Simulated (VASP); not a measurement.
Input of a VASP 6.6.1 run:

INCAR

```
PREC     = Accurate       # precision mode
ENCUT    = 520            # plane-wave cutoff, eV
EDIFF    = 1E-6           # SCF threshold, eV
ISMEAR   = 0              # smearing method
SIGMA    = 0.01           # smearing width, eV
LREAL    = False          # projectors in reciprocal space
LASPH    = True           # aspherical terms in the spheres
NELM     = 120            # most SCF steps
ALGO     = Normal         # electronic algorithm
ISIF     = 2              # what is computed and relaxed
LWAVE    = False          # write WAVECAR
LCHARG   = False          # write CHGCAR
GGA      = PE             # functional
NELECT   = 176.0        
NBANDS   = 106            # bands
GGA_COMPAT= False
```

KPOINTS

```
Automatic mesh
0
Gamma
  1 1 1
  0.25 0.25 0.25
```

POSCAR

```
Hf8HO16
1.0
   -0.8929106200      5.2124939800      5.2775973300
    4.2687115500      0.0000000000      5.2725637200
    5.1616221700      5.2124939800     -0.0050336100
Hf O H
8 16 1
Direct
    0.4506004835      0.2619197164      0.0116087093
    0.9370698556      0.7633605576      0.5315965694
    0.0179393540      0.7775936736      0.9264935504
    0.5126448627      0.2812298821      0.4440122417
    0.0578447353      0.2375512262      0.4841772513
    0.5568748782      0.7356249540      0.9897187968
    0.4938207796      0.7186207593      0.5539123267
    0.9946133808      0.2264635283      0.0502204067
    0.1391582410      0.8400038305      0.6041213583
    0.6461452287      0.3337084545      0.1054974579
    0.1088779920      0.4184963801      0.1282238590
    0.6083714408      0.9179986860      0.6348575856
    0.3695850758      0.6556515731      0.8956597575
    0.8730499369      0.1469854095      0.3884389337
    0.3936402165      0.0843695584      0.3661721703
    0.8980393104      0.5832030874      0.8596784613
    0.3061462769      0.0279180056      0.0440698118
    0.8054059192      0.5328127406      0.5407852078
    0.0467476242      0.1219983336      0.7999342266
    0.5534075509      0.6172445790      0.3009139255
    0.1998270283      0.4794269130      0.4442766849
    0.7059376622      0.9655150106      0.9572206909
    0.4539643906      0.3795556360      0.6978977010
    0.9956936770      0.8487477318      0.1934487403
    0.1343240353      0.7210938146      0.2097690345
```

Potentials or basis: VASP PAW PBE potentials, release 64 (Hf_pv, O, H).

The run is started by

```sh
$ cat potpaw_PBE.64/Hf_pv/POTCAR potpaw_PBE.64/O/POTCAR potpaw_PBE.64/H/POTCAR > POTCAR
$ mpirun -np 1 vasp_std > vasp.out
```

What does it give for the largest force?

0.142 eV/Å.

Forces on the atoms (eV/Å):
```
Hf  -0.055 -0.105  0.021
Hf  -0.070 -0.032  0.032
Hf  -0.014  0.061  0.059
Hf   0.037  0.066  0.120
Hf   0.087  0.080 -0.019
Hf   0.033  0.087 -0.024
Hf   0.009 -0.054 -0.108
Hf  -0.043  0.019 -0.096
O    0.073 -0.016 -0.053
O    0.046 -0.025 -0.091
O   -0.079  0.003 -0.009
O   -0.065  0.022 -0.043
O   -0.050  0.014  0.032
O   -0.051  0.017  0.043
O    0.040 -0.008  0.032
O    0.045 -0.050  0.046
O    0.023  0.068  0.081
O   -0.004  0.078  0.068
O    0.017 -0.064  0.034
O    0.047 -0.113 -0.007
O   -0.017 -0.073 -0.067
O    0.013 -0.050 -0.045
O   -0.050  0.108  0.008
O    0.075 -0.115 -0.014
H   -0.049  0.081 -0.001
```

Caveat: the k points lie up to 0.55 Å⁻¹ apart; the cell carries a net charge on a neutralising background, which shifts energy and pressure.

Time and hardware: the PBE single point behind this (25 atoms in its input) took 2 min of wall time on one MPI rank of Intel Xeon 8481C. The host was shared with other jobs, which can slow a run.
